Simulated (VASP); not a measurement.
# Mg in VASP: single point with PBE

Aim: the single point of Mg with PBE.

Program: VASP 6.6.1. These are calculated values, not measurements. Logs are shortened: lines on timing, memory, paths and dates and some standing lists are left out, and cuts for length are marked.

**1. The cell of the first run**

The cell holds a sublattice, 1 atom: a = 5.455 Å, b = 5.455 Å, c = 5.455 Å, α = 90.00°, β = 90.00°, γ = 90.00°.

**2. Single point, PBE**

INCAR reads:

```
  ALGO = Normal
  EDIFF = 1E-6
  ENCUT = 520
  GGA = PE
  GGA_COMPAT = F
  ISIF = 2
  ISMEAR = 0
  LASPH = T
  LCHARG = F
  LREAL = F
  LWAVE = F
  NBANDS = 7
  NELM = 120
  PREC = Accurate
  SIGMA = 0.1
```

KPOINTS reads:

```
k-points
0
Gamma
  6 6 6
```

POSCAR reads:

```
Mg
1.0
    5.4547994700      0.0000000000      0.0000000000
    0.0000000000      5.4547994700      0.0000000000
    0.0000000000      0.0000000000      5.4547994700
Mg
1
Direct
    0.5000000000      0.5000000000      0.5000000000
```

Potentials or basis: VASP PAW PBE potentials, release 64 (Mg).

The run is started by

```sh
$ cat potpaw_PBE.64/Mg/POTCAR > POTCAR
$ mpirun -np 1 vasp_std > vasp.out
```

OUTCAR:

```text
EDIFF = 1E-6
   ENCUT = 520
   GGA = PE
   ISIF = 2
   ISMEAR = 0
   LASPH = T
   LREAL = F
   NELM = 120
   PREC = Accurate

 ion  position               nearest neighbor table
   1  0.500  0.500  0.500-

  LATTYP: Found a simple cubic cell.
 ALAT       =     5.4547994700

  Lattice vectors:

 A1 = (   5.4547994700,   0.0000000000,   0.0000000000)
 A2 = (   0.0000000000,   5.4547994700,   0.0000000000)
 A3 = (   0.0000000000,   0.0000000000,   5.4547994700)

Analysis of symmetry for initial positions (statically):
=====================================================================
 Subroutine PRICEL returns:
 Original cell was already a primitive cell.

 Routine SETGRP: Setting up the symmetry group for a
 simple cubic supercell.

 Subroutine GETGRP returns: Found 48 space group operations
 (whereof 48 operations were pure point group operations)
 out of a pool of 48 trial point group operations.

The static configuration has the point symmetry O_h .

Analysis of symmetry for dynamics (positions and initial velocities):
=====================================================================
 Subroutine PRICEL returns:
 Original cell was already a primitive cell.

 Routine SETGRP: Setting up the symmetry group for a
 simple cubic supercell.

 Subroutine GETGRP returns: Found 48 space group operations
 (whereof 48 operations were pure point group operations)
 out of a pool of 48 trial point group operations.

The dynamic configuration has the point symmetry O_h .

 Subroutine INISYM returns: Found 48 space group operations
 (whereof 48 operations are pure point group operations),
 and found     1 'primitive' translations

----------------------------------------------------------------------------------------

                                     Primitive cell

  volume of cell :     162.3067

  direct lattice vectors                    reciprocal lattice vectors
     5.454799470  0.000000000  0.000000000     0.183324796  0.000000000  0.000000000
     0.000000000  5.454799470  0.000000000     0.000000000  0.183324796  0.000000000
     0.000000000  0.000000000  5.454799470     0.000000000  0.000000000  0.183324796

  length of vectors
     5.454799470  5.454799470  5.454799470     0.183324796  0.183324796  0.183324796

  position of ions in fractional coordinates (direct lattice)
     0.500000000  0.500000000  0.500000000

  ion indices of the primitive-cell ions
   primitive index   ion index
                 1           1

----------------------------------------------------------------------------------------

 KPOINTS: k-points

Automatic generation of k-mesh.
 Grid dimensions read from file:
 generate k-points for:    6    6    6

 Generating k-lattice:

  Cartesian coordinates                     Fractional coordinates (reciprocal lattice)
     0.030554133  0.000000000  0.000000000     0.166666667  0.000000000  0.000000000
     0.000000000  0.030554133  0.000000000     0.000000000  0.166666667  0.000000000
     0.000000000  0.000000000  0.030554133     0.000000000  0.000000000  0.166666667

  Length of vectors
     0.030554133  0.030554133  0.030554133

  Shift w.r.t. Gamma in fractional coordinates (k-lattice)
     0.000000000  0.000000000  0.000000000

 Subroutine IBZKPT returns following result:
 ===========================================

 Found     20 irreducible k-points:

 Following reciprocal coordinates:
            Coordinates               Weight
  0.000000  0.000000  0.000000      1.000000
  0.166667  0.000000  0.000000      6.000000
  0.333333  0.000000  0.000000      6.000000
  0.500000  0.000000  0.000000      3.000000
  0.166667  0.166667  0.000000     12.000000
  0.333333  0.166667  0.000000     24.000000
[... 12 lines left out ...]
  0.500000  0.500000  0.333333      6.000000
  0.500000  0.500000  0.500000      1.000000
   k-points           NKPTS =     20   k-points in BZ     NKDIM =     20   number of bands    NBANDS=      7
   number of dos      NEDOS =    301   number of ions     NIONS =      1
   total plane-waves  NPLWV =  74088
   dimension x,y,z NGX =    42 NGY =   42 NGZ =   42
   dimension x,y,z NGXF=    84 NGYF=   84 NGZF=   84
   ions per type =               1
   NGX,Y,Z   is equivalent  to a cutoff of  12.80, 12.80, 12.80 a.u.
   NGXF,Y,Z  is equivalent  to a cutoff of  25.60, 25.60, 25.60 a.u.
 SYSTEM =  unknown system
   PREC   = accura    normal or accurate (medium, high low for compatibility)
   ISTART =      0    job   : 0-new  1-cont  2-samecut
   ICHARG =      2    charge: 1-file 2-atom 10-const
   ISPIN  =      1    spin polarized calculation?
   LNONCOLLINEAR =      F non collinear calculations
   LSORBIT =      F    spin-orbit coupling
   LASPH  =      T    aspherical Exc in radial PAW
   ENCUT  =  520.0 eV  38.22 Ry    6.18 a.u.  10.14 10.14 10.14*2*pi/ulx,y,z
   NELM   =    120;   NELMIN=  2; NELMDL= -5     # of ELM steps
   EDIFF  = 0.1E-05   stopping-criterion for ELM
   LREAL  =      F    real-space projection
   EDIFFG = 0.1E-04   stopping-criterion for IOM
   NSW    =      0    number of steps for IOM
   IBRION =     -1    ionic relax: 0-MD 1-quasi-New 2-CG
   NFREE  =      0    steps in history (QN), initial steepest desc. (CG)
   ISIF   =      2    stress and relaxation
   ISYM   =      2    0-nonsym 1-usesym 2-fastsym
   POTIM  = 0.5000    time-step for ionic-motion
   TEBEG  =    0.0;   TEEND  =   0.0 temperature during run
   PSTRESS=    0.0 pullay stress
   NELECT =       2.0000    total number of electrons
   NUPDOWN=      -1.0000    fix difference up-down
   EMIN   =  10.00;   EMAX   =-10.00  energy-range for DOS
   EFERMI =   0.00;   METHOD = LEGACY
   ISMEAR =     0;   SIGMA  =   0.10  broadening in eV -4-tet -1-fermi 0-gaus
   EFERMI_NEDOS =   21; number of points for ismear=-14 and -15
   IALGO  =     38    algorithm
   IMIX   =      4    mixing-type and parameters
     AMIX     =   0.40;   BMIX     =  1.00
     AMIX_MAG =   1.60;   BMIX_MAG =  1.00
  volume/ion in A,a.u.               =     162.31      1095.30
  Fermi-wavevector in a.u.,A,eV,Ry     =   0.378128  0.714559  1.945376  0.142981
  Thomas-Fermi vector in A             =   1.311214
   LORBIT       =      0    0 simple, 1 ext, 2 COOP (PROOUT), +10 PAW based schemes
   GGA     = PE    functional components
   LHFCALC =     F    Hartree Fock is set to
   AEXX    =    0.0000 exact exchange contribution
   IVDW    =     0    specifies the selected vdW correction
   LEPSILON=     F    determine dielectric tensor
   LRPA    =     F    only Hartree local field effects (RPA)
 non-spin polarized calculation
 Gauss-broadening in eV      SIGMA  =   0.10
  energy-cutoff  :      520.00
  volume of cell :      162.31
 maximum number of plane-waves:      4416
 NGX is ok and might be reduce to    42
   NGX = 21   NGY = 21   NGZ = 21

 number of electron       2.0000000 magnetization

 Free energy of the ion-electron system (eV)
  ---------------------------------------------------
  ext. energy  EPLUGINS =         0.00000000
  ---------------------------------------------------
  free energy    TOTEN  =        -0.05407022 eV

  energy without entropy =       -0.05407022  energy(sigma->0) =       -0.05407022

 E-fermi :  -2.6823     XC(G=0):  -3.3471

 val. band max:       -3.1021798460   @ k =   0.5000   0.5000   0.5000
 cond. band min:      -1.3909740833   @ k =   0.5000   0.0000   0.0000
 fundamental gap:      1.7112057627
 Fermi energy:        -2.6823248878

 k-point     1 :       0.0000    0.0000    0.0000
  band No.  band energies     occupation
      1      -4.2745      2.00000
      2       0.7115      0.00000
      3       0.7115      0.00000
      4       0.7115      0.00000
      5       1.7198      0.00000
      6       2.4420      0.00000
      7       2.4420      0.00000

 k-point     2 :       0.1667    0.0000    0.0000
  band No.  band energies     occupation
      1      -4.1897      2.00000
      2      -0.1034      0.00000
      3       0.7828      0.00000
      4       0.7828      0.00000
      5       2.0330      0.00000
      6       2.5466      0.00000
      7       3.2958      0.00000

 k-point     3 :       0.3333    0.0000    0.0000
  band No.  band energies     occupation
      1      -3.9863      2.00000
      2      -1.0151      0.00000
      3       0.9480      0.00000
      4       0.9480      0.00000
      5       2.4222      0.00000
      6       2.8141      0.00000
      7       4.0286      0.00000

 k-point     4 :       0.5000    0.0000    0.0000
  band No.  band energies     occupation
      1      -3.8581      2.00000
      2      -1.3910      0.00000
      3       1.0467      0.00000
      4       1.0467      0.00000
      5       2.7621      0.00000
      6       3.0037      0.00000
      7       3.6190      0.00000

 k-point     5 :       0.1667    0.1667    0.0000
  band No.  band energies     occupation
      1      -4.1056      2.00000
      2      -0.0792      0.00000
      3       0.0568      0.00000
      4       0.8528      0.00000
      5       2.3455      0.00000
      6       3.1702      0.00000
      7       3.5221      0.00000
[... 121 lines left out ...]
 k-point    18 :       0.5000    0.3333    0.3333
  band No.  band energies     occupation
      1      -3.3248      2.00000
      2      -0.7234      0.00000
      3      -0.2525      0.00000
      4      -0.1972      0.00000
      5       1.8802      0.00000
      6       2.1743      0.00000
      7       2.6906      0.00000

 k-point    19 :       0.5000    0.5000    0.3333
  band No.  band energies     occupation
      1      -3.2122      2.00000
      2      -0.5718      0.00000
      3      -0.5718      0.00000
      4      -0.0927      0.00000
      5       1.5977      0.00000
      6       2.3063      0.00000
      7       2.3063      0.00000

 k-point    20 :       0.5000    0.5000    0.5000
  band No.  band energies     occupation
      1      -3.1022      2.00000
      2      -0.4328      0.00000
      3      -0.4328      0.00000
      4      -0.4328      0.00000
      5       1.9050      0.00000
      6       1.9050      0.00000
      7       1.9050      0.00000

------------------------ aborting loop because EDIFF is reached ----------------------------------------

  FORCE on cell =-STRESS in cart. coord.  units (eV):
  Direction    XX          YY          ZZ          XY          YZ          ZX
  --------------------------------------------------------------------------------------
  -------------------------------------------------------------------------------------
  Total       -0.1255675     -0.1255675     -0.1255675      0.0000000      0.0000000     -0.0000000
  in kB       -1.2395139     -1.2395139     -1.2395139      0.0000000      0.0000000     -0.0000000
  external PRESSURE =      -1.2395139 kB  Pullay stress =       0.0000000 kB

 VOLUME and BASIS-vectors are now :
 -----------------------------------------------------------------------------
  energy-cutoff  :      520.00
  volume of cell :      162.31
      direct lattice vectors                 reciprocal lattice vectors
     5.454799470  0.000000000  0.000000000     0.183324796  0.000000000  0.000000000
     0.000000000  5.454799470  0.000000000     0.000000000  0.183324796  0.000000000
     0.000000000  0.000000000  5.454799470     0.000000000  0.000000000  0.183324796

 POSITION                                       TOTAL-FORCE (eV/Angst)
 -----------------------------------------------------------------------------------
      2.72740      2.72740      2.72740         0.000000      0.000000      0.000000
 -----------------------------------------------------------------------------------
    total drift:                               -0.000000     -0.000000     -0.000000

  FREE ENERGIE OF THE ION-ELECTRON SYSTEM (eV)
  ---------------------------------------------------
  free  energy   TOTEN  =        -0.0540702194 eV

  energy  without entropy=       -0.0540702194  energy(sigma->0) =       -0.05407022
```

Wall time 10 s (1 thread of Intel Xeon Platinum 8559C (Emerald Rapids), shared host); peak memory 0.25 GiB.

Results:

```
Free energy            : -0.0541 eV
Pressure               : -0.1 GPa
Band gap on the k mesh : 1.71 eV (least direct gap 2.47 eV)
```
